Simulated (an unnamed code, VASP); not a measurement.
## Two plane-wave programs on SiNi

```
Ni Si
1.0
     4.50369    0.00000    0.00000
     0.00000    4.50369    0.00000
     0.00000    0.00000    4.50369
Ni Si
4 4
Cartesian
  0.6733 0.6733 0.6733
  2.9252 1.5785 3.8304
  3.8304 2.9252 1.5785
  1.5785 3.8304 2.9252
  3.8139 3.8139 3.8139
  1.5620 2.9417 0.6898
  0.6898 1.5620 2.9417
  2.9417 0.6898 1.5620
```

Alike in both runs: functional PBEsol; k mesh 6 × 6 × 6; occupations fermi-dirac, width 0.05 eV; collinear spin; Hubbard terms Ni d U = 4.0 eV.

|  | VASP | unnamed code |
| --- | --- | --- |
| version | VASP 6.6.1 | unnamed code |
| potentials or method | VASP PAW PBE potentials, release 64 (Ni_sv_GW, Si) | unnamed-code PAW |
| plane-wave cutoff (eV) | 690 | 420 |
| valence electrons in the cell | 88 | 88 |
| task | single point | band structure |

The unnamed code gave:

- gap on the k mesh at the Fermi level (eV): none
- pressure (GPa): -5.6
- rms of the force components (eV/Å): 0.041
- net moment per atom (μB): 0.00

Which values does VASP return?

gap on the k mesh at the Fermi level (eV): none; pressure (GPa): -7.3; rms of the force components (eV/Å): 0.042; net moment per atom (μB): 0.00.

VASP's potentials were made for PBE, not for PBEsol. The programs project onto different local orbitals, so the same U acts differently, and such runs can settle in different states. Atom by atom the forces differ by 0.016 eV/Å (rms over components). A gap of «none» marks a metal or a gap that the smearing closes.

Noted on the unnamed code's run: the magnetic or orbital state may not be the lowest.

Time and hardware:

- unnamed code: 37 s of wall time on 4 threads of an Arm Neoverse V2, started by `dft run input.yaml --threads 4 --pin off --max-ram 11264MiB --backend cpu --events-out ev --progress --plain --runs-dir out`.

Each run was timed once on a host shared with other jobs, which can slow it. A time includes anything else that the run computed. The unnamed code was a development build.
